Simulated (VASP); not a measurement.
Input of a VASP 6.6.1 run:

File INCAR:

```
SYSTEM = In15SnP16
PREC = Accurate ; ENCUT = 400
EDIFF = 1E-6 ; ISMEAR = -1
SIGMA = 0.01 ; LREAL = Auto
LASPH = .TRUE. ; NELM = 200
ALGO = Normal ; ISIF = 2
LWAVE = .FALSE. ; LCHARG = .FALSE.
ISPIN = 2 ; MAGMOM = 0.01 0.01 0.01 0.01 0.01 0.01 0.01 0.01 0.01 0.01 0.01 0.01 0.01 0.01 0.01 0.11 0.01 0.07 0.01 0.01 0.07 0.07 0.01 0.01 0.01 0.01 0.07 0.01 0.01 0.01 0.01 0.01
LORBIT = 11 ; NUPDOWN = 1.0
GGA = CA ; NBANDS = 170
GGA_COMPAT = .FALSE.
```

The input KPOINTS:

```
Automatic mesh
0
Gamma
  1 1 1
  0.25 0.25 0.25
```

The input POSCAR:

```
In15SnP16
1.0
   -5.9082634705      5.9082634705     -5.9082634705
    5.9082634705      5.9082634705      5.9082634705
    5.9082634705     -5.9082634705     -5.9082634705
In Sn P
15 1 16
Direct
   -0.0011824074     -0.0012632543     -0.0030823637
   -0.0012047388      0.2496935808      0.7501902428
   -0.0011379591      0.5009928594      0.4994397915
   -0.0012558257      0.7471799339      0.2479147264
    0.2496520788     -0.0019520031      0.7501318935
    0.2497951170      0.5006266390      0.2479632976
    0.2501901919      0.7496104661     -0.0005144815
    0.5007913732     -0.0015059083      0.4991538585
    0.5011734647      0.2496486079      0.2479530559
    0.5012362753      0.5008371744      0.0014953608
    0.5011693016      0.7518910690      0.7501318917
    0.7478246018     -0.0014314500      0.2481121989
    0.7497581306      0.2495439392     -0.0009662901
    0.7522792826      0.5009677110      0.7506034244
    0.7499931535      0.7497853674      0.4992047621
    0.2500882818      0.2496864207      0.4992062792
   -0.0003182055     -0.0004619911      0.7476681528
   -0.0038032673      0.2497114824      0.4991144123
   -0.0004630041      0.4979107587      0.2489183512
    0.0016912223      0.7511818373      0.0005693962
    0.2496554561     -0.0043563363      0.4991216900
    0.2500321388      0.2496441951      0.2452928484
    0.2500304029      0.4997256551     -0.0020798060
    0.2501038642      0.7482021476      0.7496939391
    0.4986139031     -0.0004911288      0.2491494973
    0.4999532019      0.2494894660     -0.0023524157
    0.5037920713      0.5036402372      0.7531395377
    0.5000782828      0.7483823242      0.4989784738
    0.7511459419      0.0011451593      0.0004276951
    0.7485348277      0.2496155197      0.7492985025
    0.7486144874      0.4999787513      0.4993212957
    0.7513383189      0.7510091826      0.2507558174
```

Potentials or basis: VASP PAW LDA potentials, release 64 (In_d, Sn_d, P).

The run is started by

```console
$ cat potpaw_LDA.64/In_d/POTCAR potpaw_LDA.64/Sn_d/POTCAR potpaw_LDA.64/P/POTCAR > POTCAR
$ mpirun -np 1 vasp_std > vasp.out
```

(1) What does it give for the pressure?

(2) What does it give for the largest force?

Results:

(1) -1.9 GPa.

(2) 0.012 eV/Å.

Caveat: the k points lie up to 0.75 Å⁻¹ apart; the total moment is fixed, so each spin has its own Fermi level and the state may be an excited one.

The LDA single point behind this (32 atoms in its input) took 9 min on one MPI rank of Intel Xeon Platinum 8259CL (Skylake/Cascade Lake). The host was shared with other jobs, which can slow a run.
